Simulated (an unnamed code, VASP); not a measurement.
## Two plane-wave programs on TiC

File INCAR:

```
PREC = Accurate
ENCUT = 520
EDIFF = 1E-6
ISMEAR = 0
SIGMA = 0.5
LREAL = Auto
LASPH = True
NELM = 80
ALGO = Fast
ISIF = 2
LWAVE = False
LCHARG = True
LDIPOL = True
IDIPOL = 3
DIPOL = 0.5 0.5 0.500
GGA = PS
LELF = True
LVHAR = True
LVACPOTAV = True
NBANDS = 78
```

KPOINTS

```
regular mesh
0
Gamma
  11 8 1
```

Contents of POSCAR:

```
TiC
1.0
    3.0358717261      0.0000000000      0.0000000000
    0.0000000000      4.2933709686      0.0000000000
    0.0000000000      0.0000000000     25.6255510413
Ti C
8 8
Direct
    0.5000000000      0.5000000000      0.2926766331
    0.0000000000      0.0000000000      0.3519118808
    0.5000000000      0.5000000000      0.4111471285
    0.0000000000      0.0000000000      0.4703823762
    0.5000000000      0.5000000000      0.5296176238
    0.0000000000      0.0000000000      0.5888528715
    0.5000000000      0.5000000000      0.6480881192
    0.0000000000      0.0000000000      0.7073233669
    0.5000000000      0.0000000000      0.2926766331
    0.0000000000      0.5000000000      0.3519118808
    0.5000000000      0.0000000000      0.4111471285
    0.0000000000      0.5000000000      0.4703823762
    0.5000000000      0.0000000000      0.5296176238
    0.0000000000      0.5000000000      0.5888528715
    0.5000000000      0.0000000000      0.6480881192
    0.0000000000      0.5000000000      0.7073233669
```

Input for the unnamed code:

```yaml
crystal:
  lattice:
    - [3.0358717261, 0.0, 0.0]
    - [0.0, 4.2933709686, 0.0]
    - [0.0, 0.0, 25.6255510413]
  atoms:
    - { symbol: Ti, position: [0.5, 0.5, 0.2926766331] }
    - { symbol: C, position: [0.5, 0.0, 0.2926766331] }
    - { symbol: Ti, position: [0.0, 0.0, 0.3519118808] }
    - { symbol: C, position: [0.0, 0.5, 0.3519118808] }
    - { symbol: Ti, position: [0.5, 0.5, 0.4111471285] }
    - { symbol: C, position: [0.5, 0.0, 0.4111471285] }
    - { symbol: Ti, position: [0.0, 0.0, 0.4703823762] }
    - { symbol: C, position: [0.0, 0.5, 0.4703823762] }
    - { symbol: Ti, position: [0.5, 0.5, 0.5296176238] }
    - { symbol: C, position: [0.5, 0.0, 0.5296176238] }
    - { symbol: Ti, position: [0.0, 0.0, 0.5888528715] }
    - { symbol: C, position: [0.0, 0.5, 0.5888528715] }
    - { symbol: Ti, position: [0.5, 0.5, 0.6480881192] }
    - { symbol: C, position: [0.5, 0.0, 0.6480881192] }
    - { symbol: Ti, position: [0.0, 0.0, 0.7073233669] }
    - { symbol: C, position: [0.0, 0.5, 0.7073233669] }
basis:
  ecutwfc: 420
kpoints:
  mp_grid: { grid: [11, 8, 1] }
hamiltonian:
  xc: pbesol
scf:
  occupations: { method: gaussian, width: 0.5 }
output:
  forces: true
  stress: true
  eigenvalues: true
efield:
  axis: 3
  dipole_correction: true
  ramp_width: 0.04
```

Alike in both runs: task single point; functional PBEsol; k mesh 11 × 8 × 1; occupations gaussian, width 0.5 eV; no spin polarisation.

|  | VASP | unnamed code |
| --- | --- | --- |
| version | VASP 6.6.1 | unnamed code |
| potentials or method | VASP PAW PBE potentials, release 64 (Ti_sv, C) | scalar-relativistic, plane waves, PAW |
| plane-wave cutoff (eV) | 520 | 420 |
| valence electrons in the cell | 128 | 128 |

|  | VASP | unnamed code | unnamed code less VASP |
| --- | --- | --- | --- |
| gap on the k mesh at the Fermi level (eV) | none | none | - |
| rms of the force components (eV/Å) | 0.582 | 0.584 | +0.0017 |
| work function, face that differs most (eV) | 3.77 | 3.77 | +0.006 |

VASP's potentials were made for PBE, not for PBEsol. A gap of «none» marks a metal or a gap that the smearing closes. The functional is the same, so the differences come from potentials, cutoffs and numerics.

Cost of the runs:

|  | unnamed code | VASP |
| --- | --- | --- |
| wall time | 44 s | not given |
| run on | 2 threads | 1 core |
| processor | Arm Neoverse V2 | virtual AMD Turin |
| launch command | `dft run input.yaml --threads 2 --pin off --max-ram 5120MiB --backend cpu --events-out ev --progress --plain --runs-dir out` | `mpirun -np 1 vasp_std > vasp.out` |

Each run was timed once on a host shared with other jobs, which can slow it. A time includes anything else that the run computed. The unnamed code was a development build. These times show the scale of the cost.
